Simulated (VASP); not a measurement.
# SnO2 (Pnnm) in VASP: notebook, part 2 of 2

VASP 6.6.1. Earlier steps stand in the parts before.

## 4. Single point, LDA (atoms shifted along a free coordinate)

Contents of INCAR:

```
SYSTEM = SnO2
PREC     = Accurate       ! precision mode
ENCUT    = 520            ! plane-wave cutoff, eV
EDIFF    = 1E-7           ! SCF threshold, eV
ISMEAR   = 0              ! smearing method
SIGMA    = 0.05           ! smearing width, eV
LREAL    = .FALSE.        ! projectors in reciprocal space
LASPH    = .TRUE.         ! aspherical terms in the spheres
NELM     = 60             ! most SCF steps
ALGO     = Normal         ! electronic algorithm
ISIF     = 2              ! what is computed and relaxed
LWAVE    = .FALSE.        ! write WAVECAR
LCHARG   = .FALSE.        ! write CHGCAR
GGA      = CA             ! functional
NBANDS   = 35             ! bands
```

Contents of KPOINTS:

```
Automatic mesh
0
G
  6 6 8
  0 0 0
```

Contents of POSCAR:

```
SnO2
1.0
    4.5684689812      0.0000000000      0.0000000000
    0.0000000000      4.5689536805      0.0000000000
    0.0000000000      0.0000000000      3.0863613216
Sn O
2 4
Direct
    0.5000000000      0.5000000000      0.5000000000
    0.0000000000      0.0000000000      0.0000000000
    0.3059920358      0.3234744991      0.0000000000
    0.8059920358      0.1765255009      0.5000000000
    0.1940079642      0.8234744991      0.5000000000
    0.6940079642      0.6765255009      0.0000000000
```

Command:

```sh
$ cat potpaw_LDA.64/Sn_d/POTCAR potpaw_LDA.64/O/POTCAR > POTCAR
$ mpirun -np 1 vasp_std > vasp.out
```

Run time: 1.7 min. Hardware: 1 thread of Intel Xeon 8481C, shared host; peak memory 0.25 GiB.

Results (log left out):

```
Free energy            : -41.4002 eV
Pressure               : 32.2 GPa
Largest force          : 2.299 eV/Å
Band gap on the k mesh : 2.60 eV
```

Forces in eV/Å, atoms in the order of the input:
```
Sn   0.000  0.000  0.000
Sn   0.000  0.000  0.000
O   -1.686 -1.563  0.000
O   -1.686  1.563  0.000
O    1.686 -1.563  0.000
O    1.686  1.563  0.000
```

Stress tensor (GPa, compression positive):
```
27.32  0.00  0.00
 0.00 25.69  0.00
 0.00  0.00 43.57
```

Levels at points of the mesh, in eV from the valence-band top:
```csv
k point,band 24,band 25,band 26,band 27,band 28,band 29
"(0.00, 0.00, 0.00)",-0.83,-0.81,0.00,2.60,6.60,6.78
"(0.50, 0.00, 0.00)",-1.05,-0.67,-0.67,5.47,5.47,7.14
"(0.00, 0.50, 0.00)",-1.05,-0.77,-0.77,5.57,5.57,7.51
"(0.50, 0.50, 0.00)",-1.16,-0.96,-0.96,5.75,5.75,7.97
"(0.00, 0.00, 0.50)",-1.93,-1.42,-1.42,7.61,7.61,10.18
"(0.50, 0.00, 0.50)",-1.25,-0.48,-0.48,7.96,7.96,8.74
"(0.00, 0.50, 0.50)",-1.34,-0.42,-0.42,7.90,7.90,8.63
"(0.50, 0.50, 0.50)",-1.18,-0.94,-0.94,6.39,6.39,8.90
```

Caveat: the cell differs from its parent crystal (atoms shifted along a free coordinate); the stress differs along the axes, from 26 to 44 GPa; spin-orbit coupling is left out, which moves the levels of the heavy elements; forces of over 1 eV/Å act on the atoms, so gaps and moduli don't describe the material at rest.

## 5. Single point, LDA (atoms shifted along a free coordinate)

Contents of INCAR:

```
ALGO     = Normal         # electronic algorithm
EDIFF    = 1E-6           # SCF threshold, eV
ENCUT    = 520            # plane-wave cutoff, eV
GGA      = CA             # functional
ISIF     = 2              # what is computed and relaxed
ISMEAR   = 0              # smearing method
LASPH    = T              # aspherical terms in the spheres
LCHARG   = T              # write CHGCAR
LELF     = T              # ELF
LREAL    = F              # projectors in reciprocal space
LVHAR    = T            
LWAVE    = F              # write WAVECAR
NBANDS   = 35             # bands
NELM     = 80             # most SCF steps
PREC     = Accurate       # precision mode
SIGMA    = 0.05           # smearing width, eV
```

Contents of KPOINTS:

```
k-points
0
Gamma
  6 6 8
```

Contents of POSCAR:

```
SnO2
1.0
    4.5684689812      0.0000000000      0.0000000000
    0.0000000000      4.5689536805      0.0000000000
    0.0000000000      0.0000000000      3.0863613216
Sn O
2 4
Direct
    0.5000000000      0.5000000000      0.5000000000
    0.0000000000      0.0000000000      0.0000000000
    0.3059920358      0.2888605067      0.0000000000
    0.8059920358      0.2111394933      0.5000000000
    0.1940079642      0.7888605067      0.5000000000
    0.6940079642      0.7111394933      0.0000000000
```

Command:

```sh
$ cat potpaw_LDA.64/Sn_d/POTCAR potpaw_LDA.64/O/POTCAR > POTCAR
$ mpirun -np 1 vasp_std > vasp.out
```

Wall time 91 s (1 thread of Intel Xeon 8481C, shared host); peak memory 0.25 GiB.

Results (log left out):

```
Free energy            : -41.5862 eV
Pressure               : 27.4 GPa
Largest force          : 1.409 eV/Å
Band gap on the k mesh : 2.29 eV
```

Forces on the atoms (eV/Å):
```
Sn   0.000  0.000  0.000
Sn   0.000  0.000  0.000
O    1.021  0.971  0.000
O    1.021 -0.971  0.000
O   -1.021  0.971  0.000
O   -1.021 -0.971  0.000
```

Stress tensor (GPa, compression positive):
```
28.97  0.00  0.00
 0.00 26.54  0.00
 0.00  0.00 26.80
```

Levels at points of the mesh, in eV from the valence-band top:
```
           k point  band 24  band 25  band 26  band 27  band 28  band 29
(0.00, 0.00, 0.00)    -0.94    -0.89     0.00     2.29     6.51     6.54
(0.50, 0.00, 0.00)    -1.21    -0.69    -0.69     5.53     5.53     7.75
(0.00, 0.50, 0.00)    -1.21    -0.60    -0.60     5.43     5.43     7.40
(0.50, 0.50, 0.00)    -1.35    -1.02    -1.02     6.13     6.13     8.17
(0.00, 0.00, 0.50)    -2.04    -1.39    -1.39     7.14     7.14    10.20
(0.50, 0.00, 0.50)    -1.39    -0.56    -0.56     7.44     7.44     8.61
(0.00, 0.50, 0.50)    -1.25    -0.69    -0.69     7.50     7.50     8.70
(0.50, 0.50, 0.50)    -0.99    -0.95    -0.95     5.29     5.29     9.34
```

Caveat: the cell differs from its parent crystal (atoms shifted along a free coordinate); the cell stands under pressure; spin-orbit coupling is left out, which moves the levels of the heavy elements; forces of over 1 eV/Å act on the atoms, so gaps and moduli don't describe the material at rest.

## 6. Summary

| cell | gap on the mesh (eV) | pressure (GPa) | largest force (eV/Å) |
| --- | --- | --- | --- |
| a = 4.489, b = 4.489, c = 3.032 Å, 6 atoms, atomic positions A | 3.17 | 49.0 | 0.67 |
| a = 4.489, b = 4.489, c = 3.032 Å, 6 atoms, atomic positions B | 3.39 | 58.9 | 5.07 |
| a = 4.568, b = 4.569, c = 3.086 Å, 6 atoms, atomic positions C | 2.60 | 32.2 | 2.30 |
| a = 4.568, b = 4.569, c = 3.086 Å, 6 atoms, atomic positions D | 2.29 | 27.4 | 1.41 |

Alike in all rows: task single point; level LDA; potentials or basis VASP PAW LDA potentials, release 64 (Sn_d, O); no spin polarisation; k mesh 6 × 6 × 8; cutoff (eV) 520; smearing gaussian 0.05 eV.

Caveats: spin-orbit coupling is left out, which moves the levels of the heavy elements; forces of over 1 eV/Å act on the atoms, so gaps and moduli don't describe the material at rest (at least some runs); the stress differs along the axes, from 44 to 58 GPa (at least some runs); the stress differs along the axes, from 41 to 85 GPa (at least some runs); the stress differs along the axes, from 26 to 44 GPa (at least some runs); the cell stands under pressure (at least some runs).

Absolute energies hang on the potentials; compare differences alone.
